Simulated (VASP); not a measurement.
Wanted: the native input for a VASP 6.6.1 run.

```yaml
Task: single point
Functional: PBE
Potentials_or_basis: VASP PAW PBE potentials, release 64 (V_sv)
Cutoff: 500 eV
k_mesh: 16 × 16 × 16
Occupations: gaussian, width 0.1 eV
Spin: no spin polarisation
Dipole_correction: no
Further_INCAR_settings: ALGO = Normal; EDIFF = 1e-06; NBANDS = 12
```

The structure of V lies in POSCAR:

```
V
1.0
   -1.5143500000      1.5143500000      1.5143500000
    1.5143500000     -1.5143500000      1.5143500000
    1.5143500000      1.5143500000     -1.5143500000
V
1
Direct
    0.0000000000      0.0000000000      0.0000000000
```

One way to write it, as run:

INCAR

```
PREC     = Accurate       # precision mode
ENCUT    = 500            # plane-wave cutoff, eV
EDIFF    = 1E-6           # SCF threshold, eV
ISMEAR   = 0              # smearing method
SIGMA    = 0.1            # smearing width, eV
LREAL    = F              # projectors in reciprocal space
LASPH    = T              # aspherical terms in the spheres
NELM     = 120            # most SCF steps
ALGO     = Normal         # electronic algorithm
ISIF     = 2              # what is computed and relaxed
LWAVE    = F              # write WAVECAR
LCHARG   = T              # write CHGCAR
GGA      = PE             # functional
LELF     = T              # ELF
LVHAR    = T            
NBANDS   = 12             # bands
GGA_COMPAT= F
```

KPOINTS

```
regular mesh
0
Gamma
  16 16 16
```

Potentials or basis: VASP PAW PBE potentials, release 64 (V_sv).

Launch:

```sh
$ cat potpaw_PBE.64/V_sv/POTCAR > POTCAR
$ mpirun -np 1 vasp_std > vasp.out
```

It gave:

The pressure is -5.1 GPa. The band gap on the k mesh is zero (an odd number of electrons rules out a gap without spin polarisation).

Caveat: the cell stands under tension.

It took 15 s on 1 thread of Intel(R) Xeon(R) Processor (Emerald Rapids), on a shared host, peak memory 0.14 GiB.
